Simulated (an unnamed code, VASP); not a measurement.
## GaN in VASP and in the unnamed code

INCAR

```
SYSTEM = GaN
  PREC = Accurate
  ENCUT = 910
  EDIFF = 1E-6
  ISMEAR = 0
  SIGMA = 0.05
  LREAL = .FALSE.
  LASPH = .TRUE.
  NELM = 120
  ALGO = Normal
  ISIF = 2
  LWAVE = .FALSE.
  LCHARG = .FALSE.
  NBANDS = 26
  GGA_COMPAT = .FALSE.
```

The input KPOINTS:

```
Automatic mesh
0
G
  12 12 6
  0 0 0
```

Contents of POSCAR:

```
GaN
1.0
    3.1799996605      0.0000000000      0.0000000000
   -1.5899998303      2.7539604900      0.0000000000
    0.0000000000      0.0000000000      5.1660000000
Ga N
2 2
Direct
    0.2547169727      0.6666666667      0.0000000000
    0.5880503061      0.3333333333      0.5000000000
    0.3333333333      0.6666666667      0.3750000000
    0.6666666667      0.3333333333      0.8750000000
```

Input for the unnamed code:

```yaml
crystal:
  lattice:
    - [3.1799996605, 0.0, 0.0]
    - [-1.5899998303, 2.75396049, 0.0]
    - [0.0, 0.0, 5.166]
  atoms:
    - { symbol: Ga, position: [0.2547169727, 0.6666666667, 0.0] }
    - { symbol: Ga, position: [0.5880503061, 0.3333333333, 0.5] }
    - { symbol: "N", position: [0.3333333333, 0.6666666667, 0.375] }
    - { symbol: "N", position: [0.6666666667, 0.3333333333, 0.875] }
basis:
  ecutwfc: 420
kpoints:
  mp_grid: { grid: [12, 12, 6] }
hamiltonian:
  xc: lda
scf:
  occupations: { method: gaussian, width: 0.05 }
output:
  forces: true
  stress: true
  eigenvalues: true
```

Change from the starting cell: all Ga atoms moved -0.250 Å, as atom 1 along Cartesian [1 0 0].

Alike in both runs: task single point; functional LDA; k mesh 12 × 12 × 6; occupations gaussian, width 0.05 eV; no spin polarisation.

|  | VASP | unnamed code |
| --- | --- | --- |
| version | VASP 6.6.1 | unnamed code |
| potentials or method | VASP PAW LDA potentials, release 64 (Ga_d, N_h), cutoff 910 eV | scalar-relativistic, plane waves, PAW |
| valence electrons in the cell | 36 | 36 |

```tsv
	VASP	unnamed code	unnamed code less VASP
gap on the k mesh at the Fermi level (eV)	1.73	1.72	-0.018
least direct gap on the mesh (eV)	1.73	1.72	-0.018
rms of the force components (eV/Å)	2.197	2.175	-0.0222
```

LDA's correlation is that of Perdew and Zunger in VASP and of Perdew and Wang (1992) in the unnamed code. Atom by atom the forces differ by 0.023 eV/Å (rms over components).

Noted on VASP's run: the cutoff is under 1.25 times that of the potentials, so the pressure is a little rough.

Cost of the runs:

- unnamed code: 37 s of wall time on 1 thread (processor not recorded), started by `dft run input.yaml --threads 1 --pin off --max-ram 1228MiB --backend cpu --events-out ev --progress --plain --runs-dir out`.

Each run was timed once on a host shared with other jobs, which can slow it. A run may also have computed things that aren't shown. The unnamed code was a development build.
